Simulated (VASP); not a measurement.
**Li5Cu: single point with r2SCAN**

Li5Cu, a slab with vacuum:

```
Li Cu
1.0
     3.47709    0.00000    0.00000
     0.00000    3.47709    0.00000
     0.00000    0.00000   25.95419
Li Cu
5 1
Direct
  0.50000 0.50000 0.32750
  0.00000 0.00000 0.39449
  0.50000 0.50000 0.46310
  0.00000 0.00000 0.52803
  0.50000 0.50000 0.60690
  0.50000 0.50000 0.69877
```

```
Program             : VASP 6.6.1
Task                : single point
Functional          : r2SCAN
Potentials or basis : VASP PAW PBE potentials, release 64 (Li_sv, Cu)
Cutoff              : 520 eV
k mesh              : 8 × 8 × 1
Occupations         : gaussian, width 0.1 eV
Spin                : no spin polarisation
```

```yaml
Largest_force: 0.082 eV/Å
Band_gap_on_the_k_mesh: zero (bands 13 and 14 overlap by 2.84 eV)
```

Forces on the atoms (eV/Å):
```
Li   0.000  0.000 -0.042
Li   0.000  0.000  0.082
Li   0.000  0.000  0.016
Li   0.000  0.000 -0.018
Li   0.000  0.000 -0.020
Cu   0.000  0.000 -0.018
```

Levels at points of the mesh, in eV from the Fermi level:
```csv
k point,band 10,band 11,band 12,band 13,band 14,band 15,band 16,band 17
"(0.00, 0.00, 0.00)",-1.68,-1.49,-1.49,-1.28,-1.14,0.41,1.58,2.77
"(0.50, 0.00, 0.00)",-1.40,-1.04,-0.97,-0.39,-0.13,-0.04,0.30,2.12
"(0.50, 0.50, 0.00)",-1.15,0.61,0.61,1.71,1.71,2.22,2.92,2.92
```

It took 8.6 min on 1 thread of Intel(R) Xeon(R) 6975P-C (Granite Rapids), with other jobs on the host, peak memory 0.45 GiB.

Caveat: the PAW data sets were made with another functional, which shifts forces and pressure a little.
